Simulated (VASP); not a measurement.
Wanted: the native input for a VASP 6.6.1 run.

* Task: electric field gradients
* Functional: r2SCAN
* Potentials or basis: VASP PAW PBE potentials, release 64 (V_sv, O)
* Cutoff: 520 eV
* k mesh: 6 × 6 × 2
* Occupations: fermi-dirac, width 0.02 eV
* Spin: no spin polarisation
* Dipole correction: no
* Further INCAR settings: ALGO = Normal; EDIFF = 1e-08; NBANDS = 69

The system is V2O5.

```
CELL_PARAMETERS angstrom
1.76893 -5.02465 0.00000
1.76893 5.02465 0.00000
0.00000 0.00000 11.44293
ATOMIC_POSITIONS crystal
V 0.70400 0.29600 0.60433
V 0.29600 0.70400 0.39567
V 0.29600 0.70400 0.10433
V 0.70400 0.29600 0.89567
O 0.76771 0.23229 0.75000
O 0.54695 0.45305 0.61852
O 0.25025 0.74975 0.56816
O 0.74975 0.25025 0.43184
O 0.45305 0.54695 0.38148
O 0.23229 0.76771 0.25000
O 0.45305 0.54695 0.11852
O 0.54695 0.45305 0.88148
O 0.74975 0.25025 0.06816
O 0.25025 0.74975 0.93184
```

One way to write it, as run:

POSCAR

```
V2O5
1.0
    1.7689253000     -5.0246451100      0.0000000000
    1.7689253000      5.0246451100      0.0000000000
    0.0000000000      0.0000000000     11.4429288300
V O
4 10
Direct
    0.7040038000      0.2959962000      0.6043288700
    0.2959962000      0.7040038000      0.3956711300
    0.2959962000      0.7040038000      0.1043288700
    0.7040038000      0.2959962000      0.8956711300
    0.7677134900      0.2322865100      0.7500000000
    0.5469501900      0.4530498100      0.6185194100
    0.2502512600      0.7497487400      0.5681622400
    0.7497487400      0.2502512600      0.4318377600
    0.4530498100      0.5469501900      0.3814805900
    0.2322865100      0.7677134900      0.2500000000
    0.4530498100      0.5469501900      0.1185194100
    0.5469501900      0.4530498100      0.8814805900
    0.7497487400      0.2502512600      0.0681622400
    0.2502512600      0.7497487400      0.9318377600
```

INCAR.step1

```
SYSTEM = V2O5
PREC     = Accurate       ! precision mode
ENCUT    = 520            ! plane-wave cutoff, eV
ISMEAR   = -1             ! smearing method
SIGMA    = 0.02           ! smearing width, eV
LREAL    = .FALSE.        ! projectors in reciprocal space
LASPH    = .TRUE.         ! aspherical terms in the spheres
NELM     = 100            ! most SCF steps
NBANDS   = 69             ! bands
GGA      = PE             ! functional
ALGO     = Normal         ! electronic algorithm
EDIFF    = 1E-4           ! SCF threshold, eV
LWAVE    = .TRUE.         ! write WAVECAR
LCHARG   = .FALSE.        ! write CHGCAR
```

INCAR.step2

```
SYSTEM = V2O5
PREC     = Accurate       ! precision mode
ENCUT    = 520            ! plane-wave cutoff, eV
EDIFF    = 1E-8           ! SCF threshold, eV
ISMEAR   = -1             ! smearing method
SIGMA    = 0.02           ! smearing width, eV
LREAL    = .FALSE.        ! projectors in reciprocal space
LASPH    = .TRUE.         ! aspherical terms in the spheres
NELM     = 100            ! most SCF steps
ALGO     = Normal         ! electronic algorithm
ISIF     = 2              ! what is computed and relaxed
LWAVE    = .FALSE.        ! write WAVECAR
LCHARG   = .FALSE.        ! write CHGCAR
METAGGA  = R2SCAN         ! meta-GGA
LMIXTAU  = .TRUE.       
LEFG     = .TRUE.       
NBANDS   = 69             ! bands
ISTART   = 1
```

KPOINTS

```
Automatic mesh
0
G
  6 6 2
  0 0 0
```

Potentials or basis: VASP PAW PBE potentials, release 64 (V_sv, O).

Command:

```console
$ cat potpaw_PBE.64/V_sv/POTCAR potpaw_PBE.64/O/POTCAR > POTCAR
$ cp INCAR.step1 INCAR
$ mpirun -np 1 vasp_std > vasp.out
$ cp INCAR.step2 INCAR
$ mpirun -np 1 vasp_std > vasp.out
```

Results of the run:

```yaml
Pressure: -1.1 GPa
Largest_force: 0.405 eV/Å
Band_gap_on_the_k_mesh: 2.46 eV, indirect (least direct gap 2.59 eV)
```

Caveat: without QUAD_EFG the Cq values of the log hold for a quadrupole moment of 1 mb, not for the nuclei; the PAW data sets were made with another functional, which shifts forces and pressure a little.

It took 37 min on 1 thread of Intel(R) Xeon(R) Platinum 8488C (Sapphire Rapids), with other jobs on the host, peak memory 0.56 GiB.
